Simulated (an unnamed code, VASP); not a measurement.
# Two plane-wave programs on SiNi2

POSCAR

```
SiNi2
1.0
    3.8359985066      0.0000000000      0.0000000000
   -1.9179992533      3.3220721556      0.0000000000
    0.0000000000      0.0000000000      4.9480000000
Si Ni
2 4
Direct
    0.3333333333      0.6666666667      0.7500000000
    0.6666666667      0.3333333333      0.2500000000
    0.0000000000      0.0000000000      0.0000000000
    0.0000000000      0.0000000000      0.5000000000
    0.3333333333      0.6666666667      0.2500000000
    0.6666666667      0.3333333333      0.7500000000
```

The input INCAR.step1:

```
PREC = Accurate
ENCUT = 600
ISMEAR = 0
SIGMA = 0.1
LREAL = F
LASPH = T
NELM = 60
GGA = PE
ALGO = Normal
EDIFF = 1E-4
LWAVE = T
LCHARG = F
KPAR = 2
```

INCAR.step2

```
PREC = Accurate
ENCUT = 600
EDIFF = 1E-7
ISMEAR = 0
SIGMA = 0.1
LREAL = F
LASPH = T
NELM = 60
ALGO = Normal
ISIF = 3
LWAVE = F
LCHARG = F
METAGGA = R2SCAN
LMIXTAU = T
IBRION = 2
NSW = 100
EDIFFG = -0.005
ISTART = 1
KPAR = 2
```

File KPOINTS:

```
regular mesh
0
Gamma
  12 12 8
```

Input for the unnamed code:

```yaml
crystal:
  lattice:
    - [3.836, 0.0, 0.0]
    - [-1.918, 3.3220734489, 0.0]
    - [0.0, 0.0, 4.948]
  atoms:
    - { symbol: Si, position: [0.3333333333, 0.6666666667, 0.75] }
    - { symbol: Si, position: [0.6666666667, 0.3333333333, 0.25] }
    - { symbol: Ni, position: [0.0, 0.0, 0.0] }
    - { symbol: Ni, position: [0.0, 0.0, 0.5] }
    - { symbol: Ni, position: [0.3333333333, 0.6666666667, 0.25] }
    - { symbol: Ni, position: [0.6666666667, 0.3333333333, 0.75] }
basis:
  ecutwfc: 500
kpoints:
  mp_grid: { grid: [12, 12, 8] }
hamiltonian:
  xc: r2scan
scf:
  occupations: { method: gaussian, width: 0.1 }
output:
  forces: true
  stress: true
  eigenvalues: true
relax:
  adjacent_minimum: "off"
  f_tol: 0.005
  max_steps: 80
  cell: { stress_tol: 0.05 }
```

Alike in both runs: task relaxation of cell and atoms; functional r2SCAN; k mesh 12 × 12 × 8; occupations gaussian, width 0.1 eV; no spin polarisation.

|  | VASP | unnamed code |
| --- | --- | --- |
| version | VASP 6.6.1 | unnamed code |
| potentials or method | VASP PAW PBE potentials, release 64 (Si, Ni) | scalar-relativistic, plane waves, PAW |
| plane-wave cutoff (eV) | 600 | 500 |
| valence electrons in the cell | 48 | 80 |

```tsv
	VASP	unnamed code	unnamed code less VASP
gap on the k mesh at the Fermi level, each at its own relaxed structure (eV)	none	none	-
relaxed volume (Å³/atom)	10.66	10.65	-0.009
relaxed length of the cell vector where the two differ most in proportion (Å)	3.871	3.870	-0.0013
```

VASP's potentials were made for PBE, not for r2SCAN. A gap of «none» marks a metal or a gap that the smearing closes. VASP's potentials hold 48 valence electrons a cell and the unnamed code's 80, so a difference there can come from the potentials and not from the codes.

How long it took:

|  | unnamed code | VASP |
| --- | --- | --- |
| wall time | 7.8 min | not given |
| run on | 1 thread | 2 cores (one MPI rank each) |
| processor | Intel Xeon at 2.5 GHz (Skylake/Cascade Lake) | Intel Xeon Platinum 8259CL (Skylake/Cascade Lake) |
| launch command | `dft run input.yaml --threads 1 --pin off --max-ram 2560MiB --backend cpu --events-out ev --progress --plain --runs-dir out` | `mpirun -np 2 vasp_std > vasp.out` |

Each run was timed once on a shared host, so it is rough. The unnamed code's time covers its whole relaxation, of 6 steps. The unnamed code was a development build. These times show the scale of the cost.
